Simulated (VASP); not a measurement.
# WS2 in VASP: single point with PBEsol+D4

Aim: the single point of WS2 with PBEsol+D4.

Program: VASP 6.6.1. These are calculated values, not measurements. Logs are shortened: lines on timing, memory, paths and dates and some standing lists are left out, and cuts for length are marked.

### Step 1. The cell of the first run

The cell holds a slab with vacuum, 3 atoms: a = 3.131 Å, b = 3.131 Å, c = 32.697 Å, α = 90.00°, β = 90.00°, γ = 120.00°.

### Step 2. Single point, PBEsol+D4

Input file INCAR:

```
SYSTEM = WS2
PREC     = Accurate       ! precision mode
ENCUT    = 400            ! plane-wave cutoff, eV
EDIFF    = 1E-6           ! SCF threshold, eV
ISMEAR   = 0              ! smearing method
SIGMA    = 0.04           ! smearing width, eV
LREAL    = .FALSE.        ! projectors in reciprocal space
LASPH    = .TRUE.         ! aspherical terms in the spheres
NELM     = 120            ! most SCF steps
ALGO     = Normal         ! electronic algorithm
ISIF     = 2              ! what is computed and relaxed
LWAVE    = .FALSE.        ! write WAVECAR
LCHARG   = .TRUE.         ! write CHGCAR
LDIPOL   = .TRUE.       
IDIPOL   = 3            
DIPOL    = 0.5 0.5 0.716
GGA      = PS             ! functional
IVDW     = 13             ! dispersion correction
LELF     = .TRUE.         ! ELF
LVHAR    = .TRUE.       
LVACPOTAV= .TRUE.       
NBANDS   = 20             ! bands
GGA_COMPAT= .FALSE.      
NELMDL   = -8
```

Input file KPOINTS:

```
Automatic mesh
0
G
  12 12 1
  0 0 0
```

Input file POSCAR:

```
WS2
1.0
    3.1307380294      0.0000000000      0.0000000000
   -1.5653690147      2.7112986660      0.0000000000
    0.0000000000      0.0000000000     32.6967041276
S W
2 1
Direct
    0.6666666667      0.3333333333      0.6660930189
    0.6666666667      0.3333333333      0.7647568044
    0.3333333333      0.6666666667      0.7170261062
```

Potentials or basis: VASP PAW PBE potentials, release 64 (S, W_sv).

On the command line:

```sh
cat potpaw_PBE.64/S/POTCAR potpaw_PBE.64/W_sv/POTCAR > POTCAR
mpirun -np 1 vasp_std > vasp.out
```

OUTCAR:

```text
SYSTEM = WS2
   PREC = Accurate
   ENCUT = 400
   EDIFF = 1E-6
   ISMEAR = 0
   LREAL = .FALSE.
   LASPH = .TRUE.
   NELM = 120
   ISIF = 2
   GGA = PS
   IVDW = 13
   NELMDL = -8

 ion  position               nearest neighbor table
   1  0.667  0.333  0.666-   3 2.46   3 2.46   3 2.46
   2  0.667  0.333  0.765-   3 2.39   3 2.39   3 2.39
   3  0.333  0.667  0.717-   2 2.39   2 2.39   2 2.39   1 2.46   1 2.46   1 2.46

  LATTYP: Found a hexagonal cell.
 ALAT       =     3.1307380294
 C/A-ratio  =    10.4437687921

  Lattice vectors:

 A1 = (   3.1307380294,   0.0000000000,   0.0000000000)
 A2 = (  -1.5653690147,   2.7112986660,   0.0000000000)
 A3 = (   0.0000000000,   0.0000000000,  32.6967041276)

Analysis of symmetry for initial positions (statically):
=====================================================================
 Subroutine PRICEL returns:
 Original cell was already a primitive cell.

 Routine SETGRP: Setting up the symmetry group for a
 hexagonal supercell.

 Subroutine GETGRP returns: Found  6 space group operations
 (whereof  6 operations were pure point group operations)
 out of a pool of 24 trial point group operations.

The static configuration has the point symmetry C_3v.

Analysis of symmetry for dynamics (positions and initial velocities):
=====================================================================
 Subroutine PRICEL returns:
 Original cell was already a primitive cell.

 Routine SETGRP: Setting up the symmetry group for a
 hexagonal supercell.

 Subroutine GETGRP returns: Found  6 space group operations
 (whereof  6 operations were pure point group operations)
 out of a pool of 24 trial point group operations.

The dynamic configuration has the point symmetry C_3v.

 Subroutine INISYM returns: Found  6 space group operations
 (whereof  6 operations are pure point group operations),
 and found     1 'primitive' translations

----------------------------------------------------------------------------------------

                                     Primitive cell

  volume of cell :     277.5416

  direct lattice vectors                    reciprocal lattice vectors
     3.130738029  0.000000000  0.000000000     0.319413503  0.184413472  0.000000000
    -1.565369015  2.711298666  0.000000000     0.000000000  0.368826944  0.000000000
     0.000000000  0.000000000 32.696704128     0.000000000  0.000000000  0.030584122

  length of vectors
     3.130738029  3.130738029 32.696704128     0.368826944  0.368826944  0.030584122

  position of ions in fractional coordinates (direct lattice)
     0.666666667  0.333333333  0.666093019
     0.666666667  0.333333333  0.764756804
     0.333333333  0.666666667  0.717026106

  ion indices of the primitive-cell ions
   primitive index   ion index
                 1           1
                 2           2
                 3           3

----------------------------------------------------------------------------------------

 KPOINTS: Automatic mesh

Automatic generation of k-mesh.
 Grid dimensions read from file:
 generate k-points for:   12   12    1

 Generating k-lattice:

  Cartesian coordinates                     Fractional coordinates (reciprocal lattice)
     0.026617792  0.015367789  0.000000000     0.083333333  0.000000000  0.000000000
     0.000000000  0.030735579  0.000000000     0.000000000  0.083333333  0.000000000
     0.000000000  0.000000000  0.030584122     0.000000000  0.000000000  1.000000000

  Length of vectors
     0.030735579  0.030735579  0.030584122

  Shift w.r.t. Gamma in fractional coordinates (k-lattice)
     0.000000000  0.000000000  0.000000000

 Subroutine IBZKPT returns following result:
 ===========================================

 Found     19 irreducible k-points:

 Following reciprocal coordinates:
            Coordinates               Weight
  0.000000  0.000000  0.000000      1.000000
  0.083333  0.000000  0.000000      6.000000
  0.166667  0.000000  0.000000      6.000000
  0.250000  0.000000  0.000000      6.000000
  0.333333  0.000000  0.000000      6.000000
  0.416667  0.000000  0.000000      6.000000
[... 11 lines left out ...]
  0.333333  0.250000  0.000000     12.000000
  0.333333  0.333333  0.000000      2.000000
   k-points           NKPTS =     19   k-points in BZ     NKDIM =     19   number of bands    NBANDS=     20
   number of dos      NEDOS =    301   number of ions     NIONS =      3
   total plane-waves  NPLWV =  86400
   dimension x,y,z NGX =    20 NGY =   20 NGZ =  216
   dimension x,y,z NGXF=    40 NGYF=   40 NGZF=  432
   ions per type =               2   1
   NGX,Y,Z   is equivalent  to a cutoff of  10.62, 10.62, 10.98 a.u.
   NGXF,Y,Z  is equivalent  to a cutoff of  21.24, 21.24, 21.96 a.u.
 SYSTEM =  WS2
   PREC   = accura    normal or accurate (medium, high low for compatibility)
   ISTART =      0    job   : 0-new  1-cont  2-samecut
   ICHARG =      2    charge: 1-file 2-atom 10-const
   ISPIN  =      1    spin polarized calculation?
   LNONCOLLINEAR =      F non collinear calculations
   LSORBIT =      F    spin-orbit coupling
   LASPH  =      T    aspherical Exc in radial PAW
   ENCUT  =  400.0 eV  29.40 Ry    5.42 a.u.   5.11  5.11 53.32*2*pi/ulx,y,z
   NELM   =    120;   NELMIN=  2; NELMDL= -8     # of ELM steps
   EDIFF  = 0.1E-05   stopping-criterion for ELM
   LREAL  =      F    real-space projection
   EDIFFG = 0.1E-04   stopping-criterion for IOM
   NSW    =      0    number of steps for IOM
   IBRION =     -1    ionic relax: 0-MD 1-quasi-New 2-CG
   NFREE  =      0    steps in history (QN), initial steepest desc. (CG)
   ISIF   =      2    stress and relaxation
   ISYM   =      2    0-nonsym 1-usesym 2-fastsym
   POTIM  = 0.5000    time-step for ionic-motion
   TEBEG  =    0.0;   TEEND  =   0.0 temperature during run
   PSTRESS=    0.0 pullay stress
   NELECT =      26.0000    total number of electrons
   NUPDOWN=      -1.0000    fix difference up-down
   EMIN   =  10.00;   EMAX   =-10.00  energy-range for DOS
   EFERMI =   0.00;   METHOD = LEGACY
   ISMEAR =     0;   SIGMA  =   0.04  broadening in eV -4-tet -1-fermi 0-gaus
   EFERMI_NEDOS =   21; number of points for ismear=-14 and -15
   IALGO  =     38    algorithm
   IMIX   =      4    mixing-type and parameters
     AMIX     =   0.40;   BMIX     =  1.00
     AMIX_MAG =   1.60;   BMIX_MAG =  1.00
  volume/ion in A,a.u.               =      92.51       624.31
  Fermi-wavevector in a.u.,A,eV,Ry     =   0.743515  1.405040  7.521505  0.552815
  Thomas-Fermi vector in A             =   1.838649
   LORBIT       =      0    0 simple, 1 ext, 2 COOP (PROOUT), +10 PAW based schemes
   GGA     = PS    functional components
   LHFCALC =     F    Hartree Fock is set to
   AEXX    =    0.0000 exact exchange contribution
   IVDW    =    13    specifies the selected vdW correction
   LEPSILON=     F    determine dielectric tensor
   LRPA    =     F    only Hartree local field effects (RPA)
 non-spin polarized calculation
 Gauss-broadening in eV      SIGMA  =   0.04
  energy-cutoff  :      400.00
  volume of cell :      277.54
 maximum number of plane-waves:      5071
   NGX = 11   NGY = 11   NGZ =107

 dipolmoment           0.000000      0.000000     -0.002230 electrons x Angstroem

 number of electron      26.0000000 magnetization

 dipolmoment           0.000000      0.000000      0.002022 electrons x Angstroem

 Free energy of the ion-electron system (eV)
  ---------------------------------------------------
  ext. energy  EPLUGINS =         0.00000000
  ---------------------------------------------------
  free energy    TOTEN  =       -25.17144304 eV

  energy without entropy =      -25.17144304  energy(sigma->0) =      -25.17144304

 E-fermi :  -2.8608     XC(G=0):  -2.4401

 val. band max:       -3.2637837384   @ k =   0.3333   0.3333   0.0000
 cond. band min:      -1.4503980057   @ k =   0.1667   0.1667   0.0000
 fundamental gap:      1.8133857327
 Fermi energy:        -2.8608145830

 k-point     1 :       0.0000    0.0000    0.0000
  band No.  band energies     occupation
      1     -77.2111      2.00000
      2     -41.4818      2.00000
      3     -41.2605      2.00000
      4     -41.2605      2.00000
      5     -18.0672      2.00000
      6     -16.5240      2.00000
[... 12 lines left out ...]
     19       2.0793      0.00000
     20       2.3726      0.00000

 k-point     2 :       0.0833    0.0000    0.0000
  band No.  band energies     occupation
      1     -77.2096      2.00000
      2     -41.4770      2.00000
      3     -41.2873      2.00000
      4     -41.2667      2.00000
      5     -17.9464      2.00000
      6     -16.4731      2.00000
[... 12 lines left out ...]
     19       2.2263      0.00000
     20       2.5539      0.00000

 k-point     3 :       0.1667    0.0000    0.0000
  band No.  band energies     occupation
      1     -77.2058      2.00000
      2     -41.4640      2.00000
      3     -41.3600      2.00000
      4     -41.2837      2.00000
      5     -17.6017      2.00000
      6     -16.3274      2.00000
[... 12 lines left out ...]
     19       2.6460      0.00000
     20       2.9918      0.00000

 k-point     4 :       0.2500    0.0000    0.0000
  band No.  band energies     occupation
      1     -77.2005      2.00000
      2     -41.4587      2.00000
      3     -41.4453      2.00000
      4     -41.3068      2.00000
      5     -17.0873      2.00000
      6     -16.1099      2.00000
[... 314 lines left out ...]
 k-point    18 :       0.3333    0.2500    0.0000
  band No.  band energies     occupation
      1     -77.1880      2.00000
      2     -41.5820      2.00000
      3     -41.4665      2.00000
      4     -41.4033      2.00000
      5     -15.6282      2.00000
      6     -15.3452      2.00000
[... 12 lines left out ...]
     19       4.5134      0.00000
     20       5.8782      0.00000

 k-point    19 :       0.3333    0.3333    0.0000
  band No.  band energies     occupation
      1     -77.1873      2.00000
      2     -41.5495      2.00000
      3     -41.5153      2.00000
      4     -41.4009      2.00000
      5     -15.5513      2.00000
      6     -15.2658      2.00000
[... 12 lines left out ...]
     19       3.9730      0.00000
     20       6.0673      0.00000

------------------------ aborting loop because EDIFF is reached ----------------------------------------

 vacuum level on the upper side and lower side of the slab       (xc-potential included)        -0.104        -0.131

  DFT-D4 for vdW energy calculation

  Edisp (eV):   -0.52110

  FORCE on cell =-STRESS in cart. coord.  units (eV):
  Direction    XX          YY          ZZ          XY          YZ          ZX
  --------------------------------------------------------------------------------------
  -------------------------------------------------------------------------------------
  Total      -0.81745    -0.81745    -2.56176     0.00000     0.00000     0.00000
  in kB      -4.71892    -4.71892   -14.78841     0.00000     0.00000     0.00000
  external pressure =       -8.08 kB  Pullay stress =        0.00 kB

 VOLUME and BASIS-vectors are now :
 -----------------------------------------------------------------------------
  energy-cutoff  :      400.00
  volume of cell :      277.54
      direct lattice vectors                 reciprocal lattice vectors
     3.130738029  0.000000000  0.000000000     0.319413503  0.184413472  0.000000000
    -1.565369015  2.711298666  0.000000000     0.000000000  0.368826944  0.000000000
     0.000000000  0.000000000 32.696704128     0.000000000  0.000000000  0.030584122

 POSITION                                       TOTAL-FORCE (eV/Angst)
 -----------------------------------------------------------------------------------
      1.56537      0.90377     21.77905        -0.000000      0.000000      1.570486
      1.56537      0.90377     25.00503         0.000000      0.000000      0.044187
     -0.00000      1.80753     23.44439         0.000000      0.000000     -1.614673
 -----------------------------------------------------------------------------------
    total drift:                                0.000000     -0.000000     -0.000211

  FREE ENERGIE OF THE ION-ELECTRON SYSTEM (eV)
  ---------------------------------------------------
  free  energy   TOTEN  =       -25.6925381619 eV

  energy  without entropy=      -25.6925381619  energy(sigma->0) =      -25.69253816

 vacuum level on the upper side and lower side of the slab         2.401         2.358
```

Run time: 3.3 min. Hardware: 1 thread of Intel Xeon 8481C, shared host; peak memory 0.29 GiB.

Results:

```yaml
Free_energy: -25.6925 eV
Largest_force: 1.615 eV/Å
Band_gap_on_the_k_mesh: 1.81 eV (least direct gap 2.12 eV)
Dispersion_energy_per_atom: -0.174 eV
Ionisation_potential_of_the_upper_face: 5.66 eV
```

Forces in eV/Å, atoms in the order of the input:
```
S    0.000  0.000  1.570
S    0.000  0.000  0.044
W    0.000  0.000 -1.615
```

Levels at points of the mesh, in eV from the valence-band top:
```tsv
k point	band 9	band 10	band 11	band 12	band 13	band 14	band 15	band 16	band 17	band 18
(0.00, 0.00, 0.00)	-2.64	-2.39	-1.31	-1.31	-0.33	2.86	2.86	3.20	3.20	5.07
(0.50, 0.00, 0.00)	-4.47	-3.27	-2.35	-1.02	-0.99	3.10	3.34	3.97	4.67	5.24
```

Caveat: the PAW data sets were made with another functional, which shifts forces and pressure a little; spin-orbit coupling is left out, which moves the levels of the heavy elements.
